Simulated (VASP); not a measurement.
# SnSe2 (R-3m) in VASP: notebook, part 2 of 2

VASP 6.6.1. The steps go on from the part before.

### Step 3. Single point, PBE

File INCAR:

```
SYSTEM = SnSe2
PREC = Accurate
ENCUT = 500
EDIFF = 1E-6
ISMEAR = 0
SIGMA = 0.01
LREAL = .False.
LASPH = .True.
NELM = 120
ALGO = Normal
ISIF = 2
LWAVE = .False.
LCHARG = .False.
GGA = PE
NBANDS = 20
GGA_COMPAT = .False.
```

File KPOINTS:

```
Automatic mesh
0
Gamma
  8 8 8
  0 0 0
```

File POSCAR:

```
SnSe2
1.0
    1.9122916090      1.1040620752      6.3350940106
   -1.9122916090      1.1040620752      6.3350940106
    0.0000000000     -2.2081241505      6.3350940106
Sn Se
1 2
Direct
    0.0000000000      0.0000000000      0.0000000000
    0.2505568934      0.2505568934      0.2505568934
    0.7494431066      0.7494431066      0.7494431066
```

Potentials or basis: VASP PAW PBE potentials, release 64 (Sn_d, Se).

Launch:

```bash
cat potpaw_PBE.64/Sn_d/POTCAR potpaw_PBE.64/Se/POTCAR > POTCAR
mpirun -np 1 vasp_std > vasp.out
```

OUTCAR:

```text
SYSTEM = SnSe2
   PREC = Accurate
   ENCUT = 500
   EDIFF = 1E-6
   ISMEAR = 0
   LREAL = .False.
   LASPH = .True.
   NELM = 120
   ISIF = 2
   GGA = PE

 ion  position               nearest neighbor table
   1  0.000  0.000  0.000-   3 2.71   3 2.71   2 2.71   2 2.71   3 2.71   2 2.71
   2  0.251  0.251  0.251-   1 2.71   1 2.71   1 2.71
   3  0.749  0.749  0.749-   1 2.71   1 2.71   1 2.71

  LATTYP: Found a trigonal (rhomboedric) cell.
 ALAT       =     6.7088917406
 COS(alpha) =     0.8375062480

  Lattice vectors:

 A1 = (   1.9122916090,   1.1040620752,   6.3350940106)
 A2 = (  -1.9122916090,   1.1040620752,   6.3350940106)
 A3 = (   0.0000000000,  -2.2081241505,   6.3350940106)

Analysis of symmetry for initial positions (statically):
=====================================================================
 Subroutine PRICEL returns:
 Original cell was already a primitive cell.

 Routine SETGRP: Setting up the symmetry group for a
 trigonal (rhombohedral) supercell.

 Subroutine GETGRP returns: Found 12 space group operations
 (whereof 12 operations were pure point group operations)
[... 160 lines left out ...]
  ---------------------------------------------------
  ext. energy  EPLUGINS =         0.00000000
  ---------------------------------------------------
  free energy    TOTEN  =       -11.80910916 eV

  energy without entropy =      -11.80910916  energy(sigma->0) =      -11.80910916

 E-fermi :   3.8155     XC(G=0):  -9.2677

 val. band max:        3.7732764082   @ k =  -0.1250   0.1250   0.0000
 cond. band min:       4.0904181651   @ k =   0.5000   0.5000   0.0000
 fundamental gap:      0.3171417569
 Fermi energy:         3.8155214131

 k-point     1 :       0.0000    0.0000    0.0000
  band No.  band energies     occupation
      1     -17.4645      2.00000
      2     -17.4645      2.00000
      3     -17.4284      2.00000
      4     -17.4166      2.00000
      5     -17.4166      2.00000
      6      -9.9812      2.00000
[... 541 lines left out ...]
     19      11.8937      0.00000
     20      12.8888      0.00000

 [... further k-points ...]
[... 5 lines left out ...]
  --------------------------------------------------------------------------------------
  -------------------------------------------------------------------------------------
  Total        1.4277786      1.4277786      1.5623815      0.0000000     -0.0000000      0.0000000
  in kB       28.5049009     28.5049009     31.1921819      0.0000000     -0.0000000      0.0000000
  external PRESSURE =      29.4006612 kB  Pullay stress =       0.0000000 kB

 VOLUME and BASIS-vectors are now :
 -----------------------------------------------------------------------------
  energy-cutoff  :      500.00
  volume of cell :       80.25
      direct lattice vectors                 reciprocal lattice vectors
     1.912291609  1.104062075  6.335094011     0.261466399  0.150957696  0.052616951
    -1.912291609  1.104062075  6.335094011    -0.261466399  0.150957696  0.052616951
     0.000000000 -2.208124151  6.335094011     0.000000000 -0.301915391  0.052616951

 POSITION                                       TOTAL-FORCE (eV/Angst)
 -----------------------------------------------------------------------------------
      0.00000      0.00000      0.00000         0.000000      0.000000      0.000000
      0.00000     -0.00000      4.76190        -0.000000      0.000000     -0.258629
      0.00000     -0.00000     14.24338        -0.000000     -0.000000      0.258629
 -----------------------------------------------------------------------------------
    total drift:                                0.000000      0.000000      0.000000

  FREE ENERGIE OF THE ION-ELECTRON SYSTEM (eV)
  ---------------------------------------------------
  free  energy   TOTEN  =       -11.8091091556 eV

  energy  without entropy=      -11.8091091556  energy(sigma->0) =      -11.80910916
```

stdout:

```text
POSCAR found type information on POSCAR SnSe
 POSCAR found :  2 types and       3 ions
 scaLAPACK will be used
 LDA part: xc-table for (Slater+PW92), standard interpolation
 POSCAR, INCAR and KPOINTS ok, starting setup
 FFT: planning ... GRIDC
 FFT: planning ... GRID_SOFT
 FFT: planning ... GRID
 WAVECAR not read
 entering main loop
```

Run time: 2 min. Hardware: 1 thread of Intel Xeon 6975P-C (Granite Rapids), shared host; peak memory 0.39 GiB.

What came out:

```yaml
Free_energy: -11.8091 eV
Pressure: 2.9 GPa
Largest_force: 0.259 eV/Å
Band_gap_on_the_k_mesh: 0.32 eV, indirect (least direct gap 0.54 eV)
```

Forces in eV/Å, atoms in the order of the input:
```
Sn   0.000  0.000  0.000
Se   0.000  0.000 -0.259
Se   0.000  0.000  0.259
```

Stress tensor (GPa, compression positive):
```
2.85 0.00 0.00
0.00 2.85 0.00
0.00 0.00 3.12
```

Caveat: spin-orbit coupling is left out, which moves the levels of the heavy elements.
